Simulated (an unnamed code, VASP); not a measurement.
# One calculation of KI, two programs

File INCAR:

```
SYSTEM = KI
PREC = Accurate
ENCUT = 520
EDIFF = 1E-6
ISMEAR = 0
SIGMA = 0.05
LREAL = .FALSE.
LASPH = .TRUE.
NELM = 60
ALGO = Normal
ISIF = 2
LWAVE = .FALSE.
LCHARG = .FALSE.
GGA = PE
NBANDS = 15
```

Contents of KPOINTS:

```
regular mesh
0
G
  6 6 6
  0 0 0
```

File POSCAR:

```
KI
1.0
    4.1624607602      0.0000000000      0.0000000000
    0.0000000000      4.1624607602      0.0000000000
    0.0000000000      0.0000000000      4.2268287101
K I
1 1
Direct
    0.0000000000      0.0000000000      0.0000000000
    0.5000000000      0.5000000000      0.5000000000
```

Input for the unnamed code:

```yaml
crystal:
  lattice:
    - [4.1624607602, 0.0, 0.0]
    - [0.0, 4.1624607602, 0.0]
    - [0.0, 0.0, 4.2268287101]
  atoms:
    - { symbol: K, position: [0.0, 0.0, 0.0] }
    - { symbol: I, position: [0.5, 0.5, 0.5] }
basis:
  ecutwfc: 420
kpoints:
  mp_grid: { grid: [6, 6, 6] }
hamiltonian:
  xc: pbe
scf:
  occupations: { method: gaussian, width: 0.05 }
output:
  forces: true
  stress: true
  eigenvalues: true
```

Change from the starting cell: strain -0.030 along x and y, -0.015 along z, atoms carried along.

Alike in both runs: task single point; functional PBE; k mesh 6 × 6 × 6; occupations gaussian, width 0.05 eV; no spin polarisation.

|  | VASP | unnamed code |
| --- | --- | --- |
| version | VASP 6.6.1 | unnamed code |
| potentials or method | VASP PAW PBE potentials, release 64 (K_sv, I) | scalar-relativistic, plane waves, PAW |
| plane-wave cutoff (eV) | 520 | 420 |
| valence electrons in the cell | 16 | 26 |

```csv
,VASP,unnamed code,unnamed code less VASP
gap on the k mesh at the Fermi level (eV),3.50,3.51,+0.005
least direct gap on the mesh (eV),3.80,3.80,+0.007
pressure (GPa),1.9,1.8,-0.05
"traceless stress, the component that is largest in VASP (GPa)",-0.35,-0.35,-0.001
```

VASP's potentials hold 16 valence electrons a cell and the unnamed code's 26, so a difference there can come from the potentials and not from the codes.

Spin-orbit coupling is off throughout.

Time and hardware:

- unnamed code: 3.2 s of wall time on 1 thread (processor not recorded), started by `dft run input.yaml --threads 1 --pin off --max-ram 1228MiB --backend cpu --events-out ev --progress --plain --runs-dir out`.

Each run was timed once on a host shared with other jobs, which can slow it. A run may also have computed things that aren't shown. The unnamed code was a development build. These times show the scale of the cost.
